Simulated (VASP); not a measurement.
# Nb3Si2O (P-4m2) in VASP: single point with PBE

Aim: the single point of Nb3Si2O with PBE.

Everything below comes from runs of VASP 6.6.1. Logs are shortened: lines on timing, memory, paths and dates and some standing lists are left out, and cuts for length are marked.

## Step 1: The cell of the first run

It takes space group P-4m2 (No. 115, tetragonal). The conventional cell has a = 3.317 Å, b = 3.317 Å, c = 8.135 Å, α = 90.00°, β = 90.00°, γ = 90.00°. Nb (site symmetry -4m2) has 4 O at 2.35 Å and 4 Si at 2.72 Å within 3.1 Å. Within 3.4 Å of Nb (site symmetry 2mm) lie 5 Si at 2.57 to 2.75 Å and 8 Nb at 2.89 to 3.32 Å. Si (site symmetry 2mm) has 7 Nb at 2.57 to 2.75 Å and 2 O at 2.72 Å and 4 Si at 3.32 Å within 3.4 Å. Within 3.1 Å of O (site symmetry -4m2) lie 4 Nb at 2.35 Å and 4 Si at 2.72 Å.

The cell was generated, and may not be a known phase.

## Step 2: Single point, PBE

Contents of INCAR:

```
SYSTEM = Nb3Si2O
PREC = Accurate ; ENCUT = 600
EDIFF = 1E-6 ; ISMEAR = 0
SIGMA = 0.2 ; LREAL = .FALSE.
LASPH = .TRUE. ; NELM = 120
ALGO = Normal ; ISIF = 2
LWAVE = .FALSE. ; LCHARG = .FALSE.
GGA = PE ; NBANDS = 36
GGA_COMPAT = .FALSE.
```

Contents of KPOINTS:

```
Automatic mesh
0
G
  5 5 2
  0 0 0
```

Contents of POSCAR:

```
Nb3Si2O
1.0
    3.3167560203      0.0000000000      0.0000000000
    0.0000000000      3.3167560203      0.0000000000
    0.0000000000      0.0000000000      8.1350663189
Nb Si O
3 2 1
Direct
    0.5000000000      0.5000000000      0.0000000000
    0.0000000000      0.5000000000      0.3960551698
    0.5000000000      0.0000000000      0.6039448302
    0.0000000000      0.5000000000      0.7343892765
    0.5000000000      0.0000000000      0.2656107235
    0.0000000000      0.0000000000      0.0000000000
```

Potentials or basis: VASP PAW PBE potentials, release 64 (Nb_sv, Si, O).

Launch:

```sh
> cat potpaw_PBE.64/Nb_sv/POTCAR potpaw_PBE.64/Si/POTCAR potpaw_PBE.64/O/POTCAR > POTCAR
> mpirun -np 1 vasp_std > vasp.out
```

OUTCAR:

```text
SYSTEM = Nb3Si2O
   PREC = Accurate
   ENCUT = 600
   EDIFF = 1E-6
   ISMEAR = 0
   LREAL = .FALSE.
   LASPH = .TRUE.
   NELM = 120
   ISIF = 2
   GGA = PE

 ion  position               nearest neighbor table
   1  0.500  0.500  0.000-   6 2.35   6 2.35   6 2.35   6 2.35   5 2.72   5 2.72   4 2.72   4 2.72

   2  0.000  0.500  0.396-   5 2.57   5 2.57   5 2.57   5 2.57   4 2.75   3 2.89   3 2.89   3 2.89
                             3 2.89
   3  0.500  0.000  0.604-   4 2.57   4 2.57   4 2.57   4 2.57   5 2.75   2 2.89   2 2.89   2 2.89
                             2 2.89
   4  0.000  0.500  0.734-   3 2.57   3 2.57   3 2.57   3 2.57   1 2.72   1 2.72   2 2.75
   5  0.500  0.000  0.266-   2 2.57   2 2.57   2 2.57   2 2.57   1 2.72   1 2.72   3 2.75
   6  0.000  0.000  0.000-   1 2.35   1 2.35   1 2.35   1 2.35

  LATTYP: Found a simple tetragonal cell.
 ALAT       =     3.3167560203
 C/A-ratio  =     2.4527177366

  Lattice vectors:

 A1 = (   3.3167560203,   0.0000000000,   0.0000000000)
 A2 = (   0.0000000000,   3.3167560203,   0.0000000000)
 A3 = (   0.0000000000,   0.0000000000,   8.1350663189)

Analysis of symmetry for initial positions (statically):
=====================================================================
 Subroutine PRICEL returns:
 Original cell was already a primitive cell.

 Routine SETGRP: Setting up the symmetry group for a
 simple tetragonal supercell.

 Subroutine GETGRP returns: Found  8 space group operations
 (whereof  8 operations were pure point group operations)
 out of a pool of 16 trial point group operations.

The static configuration has the point symmetry D_2d.

Analysis of symmetry for dynamics (positions and initial velocities):
=====================================================================
 Subroutine PRICEL returns:
 Original cell was already a primitive cell.

 Routine SETGRP: Setting up the symmetry group for a
 simple tetragonal supercell.

 Subroutine GETGRP returns: Found  8 space group operations
 (whereof  8 operations were pure point group operations)
 out of a pool of 16 trial point group operations.

The dynamic configuration has the point symmetry D_2d.

 Subroutine INISYM returns: Found  8 space group operations
 (whereof  8 operations are pure point group operations),
 and found     1 'primitive' translations

----------------------------------------------------------------------------------------

                                     Primitive cell

  volume of cell :      89.4928

[... 87 lines left out ...]
   IBRION =     -1    ionic relax: 0-MD 1-quasi-New 2-CG
   NFREE  =      0    steps in history (QN), initial steepest desc. (CG)
   ISIF   =      2    stress and relaxation
   ISYM   =      2    0-nonsym 1-usesym 2-fastsym
   POTIM  = 0.5000    time-step for ionic-motion
   TEBEG  =    0.0;   TEEND  =   0.0 temperature during run
   PSTRESS=    0.0 pullay stress
   NELECT =      53.0000    total number of electrons
   NUPDOWN=      -1.0000    fix difference up-down
   EMIN   =  10.00;   EMAX   =-10.00  energy-range for DOS
   EFERMI =   0.00;   METHOD = LEGACY
   ISMEAR =     0;   SIGMA  =   0.20  broadening in eV -4-tet -1-fermi 0-gaus
   EFERMI_NEDOS =   21; number of points for ismear=-14 and -15
   IALGO  =     38    algorithm
   IMIX   =      4    mixing-type and parameters
     AMIX     =   0.40;   BMIX     =  1.00
     AMIX_MAG =   1.60;   BMIX_MAG =  1.00
  volume/ion in A,a.u.               =      14.92       100.65
  Fermi-wavevector in a.u.,A,eV,Ry     =   1.374793  2.597983 25.715781  1.890057
  Thomas-Fermi vector in A             =   2.500188
   LORBIT       =      0    0 simple, 1 ext, 2 COOP (PROOUT), +10 PAW based schemes
   GGA     = PE    functional components
   LHFCALC =     F    Hartree Fock is set to
   AEXX    =    0.0000 exact exchange contribution
   IVDW    =     0    specifies the selected vdW correction
   LEPSILON=     F    determine dielectric tensor
   LRPA    =     F    only Hartree local field effects (RPA)
 non-spin polarized calculation
 Gauss-broadening in eV      SIGMA  =   0.20
  energy-cutoff  :      600.00
  volume of cell :       89.49
 maximum number of plane-waves:      3007
 NGX is ok and might be reduce to    28

 number of electron      53.0000008 magnetization

 Free energy of the ion-electron system (eV)
  ---------------------------------------------------
  ext. energy  EPLUGINS =         0.00000000
  ---------------------------------------------------
  free energy    TOTEN  =       -49.95282237 eV

  energy without entropy =      -49.88947581  energy(sigma->0) =      -49.92114909

 E-fermi :  10.5372     XC(G=0): -12.0248

 val. band max:       10.4484325422   @ k =   0.4000   0.0000   0.5000
 cond. band min:      10.5607188043   @ k =   0.4000   0.4000   0.5000
 fundamental gap:      0.1122862621
 Fermi energy:        10.5371534948

 k-point     1 :       0.0000    0.0000    0.0000
  band No.  band energies     occupation
      1     -45.3788      2.00000
      2     -44.0761      2.00000
      3     -43.8897      2.00000
      4     -21.3466      2.00000
      5     -21.3466      2.00000
      6     -21.2979      2.00000
[... 457 lines left out ...]
     35      14.2486      0.00000
     36      15.3228      0.00000

------------------------ aborting loop because EDIFF is reached ----------------------------------------

  FORCE on cell =-STRESS in cart. coord.  units (eV):
  Direction    XX          YY          ZZ          XY          YZ          ZX
  --------------------------------------------------------------------------------------
  -------------------------------------------------------------------------------------
  Total       -0.2152504     -0.2152504      0.0920097      0.0000000      0.0000000      0.0000000
  in kB       -3.8535974     -3.8535974      1.6472373      0.0000000      0.0000000      0.0000000
  external PRESSURE =      -2.0199859 kB  Pullay stress =       0.0000000 kB

 VOLUME and BASIS-vectors are now :
 -----------------------------------------------------------------------------
  energy-cutoff  :      600.00
  volume of cell :       89.49
      direct lattice vectors                 reciprocal lattice vectors
     3.316756020  0.000000000  0.000000000     0.301499415  0.000000000  0.000000000
     0.000000000  3.316756020  0.000000000     0.000000000  0.301499415  0.000000000
     0.000000000  0.000000000  8.135066319     0.000000000  0.000000000  0.122924628

 POSITION                                       TOTAL-FORCE (eV/Angst)
 -----------------------------------------------------------------------------------
      1.65838      1.65838      0.00000        -0.000000      0.000000      0.000000
      0.00000      1.65838      3.22194         0.000000     -0.000000      0.034173
      1.65838      0.00000      4.91313        -0.000000     -0.000000     -0.034173
      0.00000      1.65838      5.97431        -0.000000      0.000000     -0.021336
      1.65838      0.00000      2.16076        -0.000000     -0.000000      0.021336
      0.00000      0.00000      0.00000         0.000000     -0.000000      0.000000
 -----------------------------------------------------------------------------------
    total drift:                                0.000000      0.000000      0.000000

  FREE ENERGIE OF THE ION-ELECTRON SYSTEM (eV)
  ---------------------------------------------------
  free  energy   TOTEN  =       -49.9528223709 eV

  energy  without entropy=      -49.8894758065  energy(sigma->0) =      -49.92114909
```

Run time: 1.8 min. Hardware: 1 thread of Intel Xeon 8481C, shared host; peak memory 0.23 GiB.

Results:

```
Free energy            : -49.9528 eV
Pressure               : -0.2 GPa
Largest force          : 0.034 eV/Å
Band gap on the k mesh : zero (an odd number of electrons rules out a gap without spin polarisation)
```

Forces on the atoms (eV/Å):
```
Nb   0.000  0.000  0.000
Nb   0.000  0.000  0.034
Nb   0.000  0.000 -0.034
Si   0.000  0.000 -0.021
Si   0.000  0.000  0.021
O    0.000  0.000  0.000
```

Stress tensor (GPa, compression positive):
```
-0.39  0.00  0.00
 0.00 -0.39  0.00
 0.00  0.00  0.16
```

Levels at points of the mesh, in eV from the Fermi level:
| k point | band 24 | band 25 | band 26 | band 27 | band 28 | band 29 |
| --- | --- | --- | --- | --- | --- | --- |
| (0.00, 0.00, 0.00) | -1.01 | -0.52 | -0.21 | -0.21 | 0.55 | 0.72 |
| (0.00, 0.00, 0.50) | -0.86 | -0.77 | 0.12 | 0.12 | 0.57 | 0.74 |

Caveat: the k points lie up to 0.39 Å⁻¹ apart, too coarse for converged energies and pressures of a metal; an odd number of electrons without spin polarisation forces a metal; a magnetic or distorted state may lie lower.

The gap in the log of VASP goes by the Fermi energy; the results here count the filled bands.